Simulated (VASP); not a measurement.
# MnHg (P4/mmm) in VASP: a series of runs

The runs below take MnHg through single point, with PBE, r2SCAN.

All numbers are computed with VASP 6.6.1; they aren't measurements. Logs are shortened: lines on timing, memory, paths and dates and some standing lists are left out, and cuts for length are marked.

### 1 The cell of the first run

The typed cell holds 2 atoms: a = 3.146 Å, b = 3.146 Å, c = 3.149 Å, α = 90.00°, β = 90.00°, γ = 90.00°.

### 2 Single point, PBE

INCAR reads:

```
PREC = Accurate
ENCUT = 520
EDIFF = 1E-6
ISMEAR = 0
SIGMA = 0.1
LREAL = False
LASPH = True
NELM = 100
ALGO = Fast
ISIF = 2
LWAVE = False
LCHARG = False
GGA = PE
NBANDS = 20
```

KPOINTS reads:

```
regular mesh
0
Gamma
  12 12 12
```

POSCAR reads:

```
MnHg
1.0
    3.1456117250      0.0000000000      0.0000000000
    0.0000000000      3.1456117250      0.0000000000
    0.0000000000      0.0000000000      3.1494279506
Mn Hg
1 1
Direct
    0.5000000000      0.5000000000      0.5000000000
    0.0000000000      0.0000000000      0.0000000000
```

Potentials or basis: VASP PAW PBE potentials, release 64 (Mn_pv, Hg).

Run with:

```
cat potpaw_PBE.64/Mn_pv/POTCAR potpaw_PBE.64/Hg/POTCAR > POTCAR
mpirun -np 1 vasp_std > vasp.out
```

OUTCAR:

```text
PREC = Accurate
   ENCUT = 520
   EDIFF = 1E-6
   ISMEAR = 0
   LREAL = False
   LASPH = True
   NELM = 100
   ISIF = 2
   GGA = PE

 ion  position               nearest neighbor table
   1  0.500  0.500  0.500-   2 2.73   2 2.73   2 2.73   2 2.73   2 2.73   2 2.73   2 2.73   2 2.73

   2  0.000  0.000  0.000-   1 2.73   1 2.73   1 2.73   1 2.73   1 2.73   1 2.73   1 2.73   1 2.73

  LATTYP: Found a simple tetragonal cell.
 ALAT       =     3.1456117250
 C/A-ratio  =     1.0012131903

  Lattice vectors:

 A1 = (   3.1456117250,   0.0000000000,   0.0000000000)
 A2 = (   0.0000000000,   3.1456117250,   0.0000000000)
 A3 = (   0.0000000000,   0.0000000000,   3.1494279506)

Analysis of symmetry for initial positions (statically):
=====================================================================
 Subroutine PRICEL returns:
 Original cell was already a primitive cell.

 Routine SETGRP: Setting up the symmetry group for a
 simple tetragonal supercell.

 Subroutine GETGRP returns: Found 16 space group operations
 (whereof 16 operations were pure point group operations)
 out of a pool of 16 trial point group operations.

The static configuration has the point symmetry D_4h.

Analysis of symmetry for dynamics (positions and initial velocities):
=====================================================================
 Subroutine PRICEL returns:
 Original cell was already a primitive cell.

 Routine SETGRP: Setting up the symmetry group for a
 simple tetragonal supercell.

 Subroutine GETGRP returns: Found 16 space group operations
 (whereof 16 operations were pure point group operations)
 out of a pool of 16 trial point group operations.

The dynamic configuration has the point symmetry D_4h.

 Subroutine INISYM returns: Found 16 space group operations
 (whereof 16 operations are pure point group operations),
 and found     1 'primitive' translations

----------------------------------------------------------------------------------------

                                     Primitive cell

  volume of cell :      31.1632

  direct lattice vectors                    reciprocal lattice vectors
     3.145611725  0.000000000  0.000000000     0.317903189  0.000000000  0.000000000
     0.000000000  3.145611725  0.000000000     0.000000000  0.317903189  0.000000000
     0.000000000  0.000000000  3.149427951     0.000000000  0.000000000  0.317517980

  length of vectors
     3.145611725  3.145611725  3.149427951     0.317903189  0.317903189  0.317517980

  position of ions in fractional coordinates (direct lattice)
     0.500000000  0.500000000  0.500000000
     0.000000000  0.000000000  0.000000000

  ion indices of the primitive-cell ions
   primitive index   ion index
                 1           1
                 2           2

----------------------------------------------------------------------------------------

 KPOINTS: regular mesh

Automatic generation of k-mesh.
 Grid dimensions read from file:
 generate k-points for:   12   12   12

 Generating k-lattice:

  Cartesian coordinates                     Fractional coordinates (reciprocal lattice)
     0.026491932  0.000000000  0.000000000     0.083333333  0.000000000  0.000000000
     0.000000000  0.026491932  0.000000000     0.000000000  0.083333333  0.000000000
     0.000000000  0.000000000  0.026459832     0.000000000  0.000000000  0.083333333

  Length of vectors
     0.026491932  0.026491932  0.026459832

  Shift w.r.t. Gamma in fractional coordinates (k-lattice)
     0.000000000  0.000000000  0.000000000

 Subroutine IBZKPT returns following result:
 ===========================================

 Found    196 irreducible k-points:

 Following reciprocal coordinates:
            Coordinates               Weight
  0.000000  0.000000  0.000000      1.000000
  0.083333  0.000000  0.000000      4.000000
  0.166667  0.000000  0.000000      4.000000
  0.250000  0.000000  0.000000      4.000000
  0.333333  0.000000  0.000000      4.000000
  0.416667  0.000000  0.000000      4.000000
[... 16 lines left out ...]
  0.333333  0.333333  0.000000      4.000000
  0.416667  0.333333  0.000000      8.000000
 [... further k-points ...]
   k-points           NKPTS =    196   k-points in BZ     NKDIM =    196   number of bands    NBANDS=     20
   number of dos      NEDOS =    301   number of ions     NIONS =      2
   total plane-waves  NPLWV =  13824
   dimension x,y,z NGX =    24 NGY =   24 NGZ =   24
   dimension x,y,z NGXF=    48 NGYF=   48 NGZF=   48
   ions per type =               1   1
   NGX,Y,Z   is equivalent  to a cutoff of  12.68, 12.68, 12.67 a.u.
   NGXF,Y,Z  is equivalent  to a cutoff of  25.37, 25.37, 25.34 a.u.
 SYSTEM =  unknown system
   PREC   = accura    normal or accurate (medium, high low for compatibility)
   ISTART =      0    job   : 0-new  1-cont  2-samecut
   ICHARG =      2    charge: 1-file 2-atom 10-const
   ISPIN  =      1    spin polarized calculation?
   LNONCOLLINEAR =      F non collinear calculations
   LSORBIT =      F    spin-orbit coupling
   LASPH  =      T    aspherical Exc in radial PAW
   ENCUT  =  520.0 eV  38.22 Ry    6.18 a.u.   5.85  5.85  5.86*2*pi/ulx,y,z
   NELM   =    100;   NELMIN=  2; NELMDL= -5     # of ELM steps
   EDIFF  = 0.1E-05   stopping-criterion for ELM
   LREAL  =      F    real-space projection
   EDIFFG = 0.1E-04   stopping-criterion for IOM
   NSW    =      0    number of steps for IOM
   IBRION =     -1    ionic relax: 0-MD 1-quasi-New 2-CG
   NFREE  =      0    steps in history (QN), initial steepest desc. (CG)
   ISIF   =      2    stress and relaxation
   ISYM   =      2    0-nonsym 1-usesym 2-fastsym
   POTIM  = 0.5000    time-step for ionic-motion
   TEBEG  =    0.0;   TEEND  =   0.0 temperature during run
   PSTRESS=    0.0 pullay stress
   NELECT =      25.0000    total number of electrons
   NUPDOWN=      -1.0000    fix difference up-down
   EMIN   =  10.00;   EMAX   =-10.00  energy-range for DOS
   EFERMI =   0.00;   METHOD = LEGACY
   ISMEAR =     0;   SIGMA  =   0.10  broadening in eV -4-tet -1-fermi 0-gaus
   EFERMI_NEDOS =   21; number of points for ismear=-14 and -15
   IALGO  =     68    algorithm
   IMIX   =      4    mixing-type and parameters
     AMIX     =   0.40;   BMIX     =  1.00
     AMIX_MAG =   1.60;   BMIX_MAG =  1.00
  volume/ion in A,a.u.               =      15.58       105.15
  Fermi-wavevector in a.u.,A,eV,Ry     =   1.521158  2.874571 31.482797  2.313920
  Thomas-Fermi vector in A             =   2.629911
   LORBIT       =      0    0 simple, 1 ext, 2 COOP (PROOUT), +10 PAW based schemes
   GGA     = PE    functional components
   LHFCALC =     F    Hartree Fock is set to
   AEXX    =    0.0000 exact exchange contribution
   IVDW    =     0    specifies the selected vdW correction
   LEPSILON=     F    determine dielectric tensor
   LRPA    =     F    only Hartree local field effects (RPA)
 non-spin polarized calculation
 RMM-DIIS sequential band-by-band and
 Gauss-broadening in eV      SIGMA  =   0.10
  energy-cutoff  :      520.00
  volume of cell :       31.16
 maximum number of plane-waves:       862
 NGX is ok and might be reduce to    24
   NGX = 11   NGY = 11   NGZ = 11

 number of electron      24.9999975 magnetization

 Free energy of the ion-electron system (eV)
  ---------------------------------------------------
  ext. energy  EPLUGINS =         0.00000000
  ---------------------------------------------------
  free energy    TOTEN  =        -7.29830373 eV

  energy without entropy =       -7.28042954  energy(sigma->0) =       -7.28936663

 E-fermi :   6.3559     XC(G=0): -12.6038

 val. band max:        6.3457501423   @ k =   0.1667   0.0000   0.0000
 cond. band min:       6.3601394893   @ k =   0.1667   0.1667   0.2500
 fundamental gap:      0.0143893470
 Fermi energy:         6.3559015456

 k-point     1 :       0.0000    0.0000    0.0000
  band No.  band energies     occupation
      1     -41.3414      2.00000
      2     -41.3411      2.00000
      3     -41.3411      2.00000
      4      -3.6597      2.00000
      5      -2.1864      2.00000
      6      -2.1838      2.00000
[... 12 lines left out ...]
     19      20.0410      0.00000
     20      20.0635      0.00000

 k-point     2 :       0.0833    0.0000    0.0000
  band No.  band energies     occupation
      1     -41.3435      2.00000
      2     -41.3413      2.00000
      3     -41.3409      2.00000
      4      -3.5364      2.00000
      5      -2.1619      2.00000
      6      -2.1187      2.00000
[... 12 lines left out ...]
     19      20.0442      0.00000
     20      20.6465      0.00000

 k-point     3 :       0.1667    0.0000    0.0000
  band No.  band energies     occupation
      1     -41.3500      2.00000
      2     -41.3409      2.00000
      3     -41.3406      2.00000
      4      -3.1936      2.00000
      5      -2.0993      2.00000
      6      -1.9045      2.00000
[... 12 lines left out ...]
     19      20.0376      0.00000
     20      22.5998      0.00000

 k-point     4 :       0.2500    0.0000    0.0000
  band No.  band energies     occupation
      1     -41.3590      2.00000
      2     -41.3404      2.00000
      3     -41.3401      2.00000
      4      -2.7374      2.00000
      5      -2.0109      2.00000
      6      -1.4781      2.00000
[... 12 lines left out ...]
     19      20.0289      0.00000
     20      23.1429      0.00000

 k-point     5 :       0.3333    0.0000    0.0000
  band No.  band energies     occupation
      1     -41.3679      2.00000
      2     -41.3399      2.00000
      3     -41.3396      2.00000
      4      -2.3504      2.00000
      5      -1.9190      2.00000
      6      -0.9220      2.00000
[... 12 lines left out ...]
     19      20.0209      0.00000
     20      22.5505      0.00000

 k-point     6 :       0.4167    0.0000    0.0000
  band No.  band energies     occupation
      1     -41.3745      2.00000
      2     -41.3395      2.00000
      3     -41.3392      2.00000
      4      -2.1231      2.00000
      5      -1.8494      2.00000
      6      -1.0011      2.00000
[... 12 lines left out ...]
     19      20.0156      0.00000
     20      21.3252      0.00000

 k-point     7 :       0.5000    0.0000    0.0000
  band No.  band energies     occupation
      1     -41.3769      2.00000
      2     -41.3394      2.00000
      3     -41.3391      2.00000
      4      -2.0491      2.00000
      5      -1.8234      2.00000
      6      -1.0297      2.00000
[... 12 lines left out ...]
     19      20.0279      0.00000
     20      20.3860      0.00000
[... 277 lines left out ...]
 k-point    20 :       0.3333    0.2500    0.0000
  band No.  band energies     occupation
      1     -41.3659      2.00000
      2     -41.3564      2.00000
      3     -41.3384      2.00000
      4      -2.0436      2.00000
      5      -1.6935      2.00000
      6      -1.0407      2.00000
[... 12 lines left out ...]
     19      19.8109      0.00000
     20      21.5544      0.00000

 k-point    21 :       0.4167    0.2500    0.0000
  band No.  band energies     occupation
      1     -41.3721      2.00000
      2     -41.3557      2.00000
      3     -41.3380      2.00000
      4      -1.9577      2.00000
      5      -1.7766      2.00000
      6      -1.0841      2.00000
[... 12 lines left out ...]
     19      19.9030      0.00000
     20      20.8443      0.00000

 k-point    22 :       0.5000    0.2500    0.0000
  band No.  band energies     occupation
      1     -41.3744      2.00000
      2     -41.3555      2.00000
      3     -41.3378      2.00000
      4      -1.9176      2.00000
      5      -1.8207      2.00000
      6      -1.1174      2.00000
[... 12 lines left out ...]
     19      20.0604      0.00000
     20      20.4658      0.00000

 k-point    23 :       0.3333    0.3333    0.0000
  band No.  band energies     occupation
      1     -41.3653      2.00000
      2     -41.3643      2.00000
      3     -41.3377      2.00000
      4      -2.0170      2.00000
      5      -1.8594      2.00000
      6      -1.0503      2.00000
[... 12 lines left out ...]
     19      19.7552      0.00000
     20      20.9870      0.00000

 k-point    24 :       0.4167    0.3333    0.0000
  band No.  band energies     occupation
      1     -41.3709      2.00000
      2     -41.3640      2.00000
      3     -41.3372      2.00000
      4      -2.0648      2.00000
      5      -1.9164      2.00000
      6      -1.1257      2.00000
[... 12 lines left out ...]
     19      19.8007      0.00000
     20      20.4483      0.00000

 [... further k-points ...]

------------------------ aborting loop because EDIFF is reached ----------------------------------------

  FORCE on cell =-STRESS in cart. coord.  units (eV):
  Direction    XX          YY          ZZ          XY          YZ          ZX
  --------------------------------------------------------------------------------------
  -------------------------------------------------------------------------------------
  Total        0.2490077      0.2490077      0.2431876      0.0000000     -0.0000000      0.0000000
  in kB       12.8021074     12.8021074     12.5028807      0.0000000     -0.0000000      0.0000000
  external PRESSURE =      12.7023652 kB  Pullay stress =       0.0000000 kB

 VOLUME and BASIS-vectors are now :
 -----------------------------------------------------------------------------
  energy-cutoff  :      520.00
  volume of cell :       31.16
      direct lattice vectors                 reciprocal lattice vectors
     3.145611725  0.000000000  0.000000000     0.317903189  0.000000000  0.000000000
     0.000000000  3.145611725  0.000000000     0.000000000  0.317903189  0.000000000
     0.000000000  0.000000000  3.149427951     0.000000000  0.000000000  0.317517980

 POSITION                                       TOTAL-FORCE (eV/Angst)
 -----------------------------------------------------------------------------------
      1.57281      1.57281      1.57471         0.000000      0.000000      0.000000
      0.00000      0.00000      0.00000         0.000000      0.000000      0.000000
 -----------------------------------------------------------------------------------
    total drift:                                0.000000      0.000000     -0.000000

  FREE ENERGIE OF THE ION-ELECTRON SYSTEM (eV)
  ---------------------------------------------------
  free  energy   TOTEN  =        -7.2983037333 eV

  energy  without entropy=       -7.2804295355  energy(sigma->0) =       -7.28936663
```

It took 41 s on 1 thread of Intel Xeon Platinum 8559C (Emerald Rapids), shared host; peak memory 0.23 GiB.

Results:

* Free energy: -7.2983 eV
* Pressure: 1.3 GPa
* Band gap on the k mesh: zero (an odd number of electrons rules out a gap without spin polarisation)

Caveat: spin-orbit coupling is left out, which moves the levels of the heavy elements; the run has no spin polarisation. Spin polarisation is off, so any magnetic state and its effect on volume and gap are missing.

[end of part 1 of 2]
